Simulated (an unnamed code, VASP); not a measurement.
# One calculation of CdTe, two programs

INCAR

```
ALGO = Normal
EDIFF = 1E-6
ENCUT = 520
GGA = PE
ISIF = 2
ISMEAR = 0
LASPH = T
LCHARG = F
LREAL = F
LWAVE = F
NBANDS = 16
NELM = 60
PREC = Accurate
SIGMA = 0.05
```

File KPOINTS:

```
k-points
0
Gamma
  10 10 10
```

POSCAR

```
CdTe
1.0
    0.0000000000      3.3090893088      3.3090893088
    3.3090893088      0.0000000000      3.3090893088
    3.3090893088      3.3090893088      0.0000000000
Cd Te
1 1
Direct
    0.0000000000      0.0000000000      0.0000000000
    0.2530219795      0.2530219795      0.2469780205
```

Input for the unnamed code:

```yaml
crystal:
  lattice:
    - [0.0, 3.3090893088, 3.3090893088]
    - [3.3090893088, 0.0, 3.3090893088]
    - [3.3090893088, 3.3090893088, 0.0]
  atoms:
    - { symbol: Cd, position: [0.0, 0.0, 0.0] }
    - { symbol: Te, position: [0.2530219795, 0.2530219795, 0.2469780205] }
basis:
  ecutwfc: 420
  ecutrho_ratio: 4
kpoints:
  mp_grid: { grid: [10, 10, 10] }
hamiltonian:
  xc: pbe
scf:
  occupations: { method: gaussian, width: 0.05 }
output:
  forces: true
  stress: true
  eigenvalues: true
  write_density: true
  write_potential: true
  elf: true
  volumetric_format: npy
```

Alike in both runs: task single point; functional PBE; k mesh 10 × 10 × 10; occupations gaussian, width 0.05 eV; no spin polarisation.

```csv
,VASP,unnamed code
version,VASP 6.6.1,unnamed code
potentials or method,"VASP PAW PBE potentials, release 64 (Cd, Te), cutoff 520 eV","scalar-relativistic, plane waves, PAW"
valence electrons in the cell,18,36
```

The unnamed code gave:

```
gap on the k mesh at the Fermi level (eV)                     : 0.57
least direct gap on the mesh (eV)                             : 0.57
pressure (GPa)                                                : 0.0
traceless stress, the component that is largest in VASP (GPa) : -0.20
rms of the force components (eV/Å)                            : 0.043
```

What did VASP give for the same quantities?

gap on the k mesh at the Fermi level (eV): 0.57; least direct gap on the mesh (eV): 0.57; pressure (GPa): 0.1; traceless stress, the component that is largest in VASP (GPa): -0.21; rms of the force components (eV/Å): 0.044.

Atom by atom the forces differ by 0.001 eV/Å (rms over components). VASP's potentials hold 18 valence electrons a cell and the unnamed code's 36, so a difference there can come from the potentials and not from the codes.

Neither program's run includes spin-orbit coupling.

How long it took:

|  | unnamed code | VASP |
| --- | --- | --- |
| wall time | 17 s | not given |
| run on | 2 threads | 1 core |
| processor | Arm Neoverse V2 | AMD EPYC 9R45 (Zen 5) |
| launch command | `dft run input.yaml --threads 2 --pin off --max-ram 2662MiB --backend cpu --events-out ev --progress --plain --runs-dir out` | `mpirun -np 1 vasp_std > vasp.out` |

Each time is that of a single run on a host shared with other jobs, which can slow it. A time includes anything else that the run computed. The unnamed code was a development build.
